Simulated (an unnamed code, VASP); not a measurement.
## One calculation of Fe3Co2, two programs

INCAR

```
SYSTEM = Fe3Co2
ALGO = Normal
EDIFF = 1E-6
ENCUT = 520
GGA = PE
ISIF = 2
ISMEAR = 0
ISPIN = 2
LASPH = .True.
LCHARG = .False.
LMAXMIX = 4
LORBIT = 11
LREAL = .False.
LWAVE = .False.
MAGMOM = 4 4 -4 -4 4 4 -3 3 3 -3
NBANDS = 57
NELM = 150
PREC = Accurate
SIGMA = 0.1
```

File KPOINTS:

```
k-points
0
Gamma
  6 6 1
  0 0 0
```

POSCAR

```
Fe3Co2
1.0
    2.4999107200      0.0000000000      0.0000000000
   -1.2499553600      2.1649861900      0.0000000000
    0.0000000000      0.0000000000     20.2930307900
Fe Co
6 4
Direct
    0.3333333300      0.6666666700      0.2500000000
    0.3333333300      0.6666666700      0.6500000000
    0.3333333300      0.6666666700      0.8500000000
    0.6666666700      0.3333333300      0.1500000000
    0.6666666700      0.3333333300      0.3500000000
    0.6666666700      0.3333333300      0.7500000000
    0.3333333300      0.6666666700      0.0500000000
    0.3333333300      0.6666666700      0.4500000000
    0.6666666700      0.3333333300      0.5500000000
    0.6666666700      0.3333333300      0.9500000000
```

Input for the unnamed code:

```yaml
crystal:
  lattice:
    - [2.49991072, 0.0, 0.0]
    - [-1.24995536, 2.16498619, 0.0]
    - [0.0, 0.0, 20.29303079]
  atoms:
    - { symbol: Fe, position: [0.33333333, 0.66666667, 0.25], spin: 4.0 }
    - { symbol: Fe, position: [0.33333333, 0.66666667, 0.65], spin: 4.0 }
    - { symbol: Fe, position: [0.33333333, 0.66666667, 0.85], spin: -4.0 }
    - { symbol: Fe, position: [0.66666667, 0.33333333, 0.15], spin: -4.0 }
    - { symbol: Fe, position: [0.66666667, 0.33333333, 0.35], spin: 4.0 }
    - { symbol: Fe, position: [0.66666667, 0.33333333, 0.75], spin: 4.0 }
    - { symbol: Co, position: [0.33333333, 0.66666667, 0.05], spin: -3.0 }
    - { symbol: Co, position: [0.33333333, 0.66666667, 0.45], spin: 3.0 }
    - { symbol: Co, position: [0.66666667, 0.33333333, 0.55], spin: 3.0 }
    - { symbol: Co, position: [0.66666667, 0.33333333, 0.95], spin: -3.0 }
basis:
  ecutwfc: 420
kpoints:
  mp_grid: { grid: [6, 6, 1] }
hamiltonian:
  xc: pbe
scf:
  occupations: { method: gaussian, width: 0.1 }
  lower_state_search: "off"
output:
  forces: true
  stress: true
  eigenvalues: true
  populations: true
magnetization:
  spin_polarized: true
```

Alike in both runs: task single point; functional PBE; k mesh 6 × 6 × 1; occupations gaussian, width 0.1 eV; collinear spin.

|  | VASP | unnamed code |
| --- | --- | --- |
| version | VASP 6.6.1 | unnamed code |
| potentials or method | VASP PAW PBE potentials, release 64 (Fe, Co) | scalar-relativistic, plane waves, PAW |
| plane-wave cutoff (eV) | 520 | 420 |
| valence electrons in the cell | 84 | 164 |

|  | VASP | unnamed code | unnamed code less VASP |
| --- | --- | --- | --- |
| gap on the k mesh at the Fermi level (eV) | none | none | - |
| pressure (GPa) | 0.5 | 0.5 | -0.05 |
| traceless stress, the component that is largest in VASP (GPa) | 4.70 | 5.24 | +0.544 |
| rms of the force components (eV/Å) | 0.290 | 0.299 | +0.0095 |
| net moment per atom (μB) | 0.46 | 0.45 | -0.010 |
| size of the moment on the site where the two differ most (μB) | 1.63 | 1.70 | +0.063 |

Site moments also hang on the region over which each program counts them. Atom by atom the forces differ by 0.016 eV/Å (rms over components). A gap of «none» marks a metal or a gap that the smearing closes. The functional is the same, so the differences come from potentials, cutoffs and numerics. VASP's potentials hold 84 valence electrons a cell and the unnamed code's 164, so a difference there can come from the potentials and not from the codes.

The k mesh is coarse, so the values compare programs but aren't converged.

How long it took:

- unnamed code: 14 s of wall time on 1 thread of an Intel Xeon 6975P-C (Granite Rapids), started by `dft run input.yaml --threads 1 --pin off --max-ram 2560MiB --backend cpu --events-out ev --progress --plain --runs-dir out`.

Each time is that of a single run on a shared host, so it is rough. A run may also have computed things that aren't shown. The unnamed code was a development build. These times show the scale of the cost.
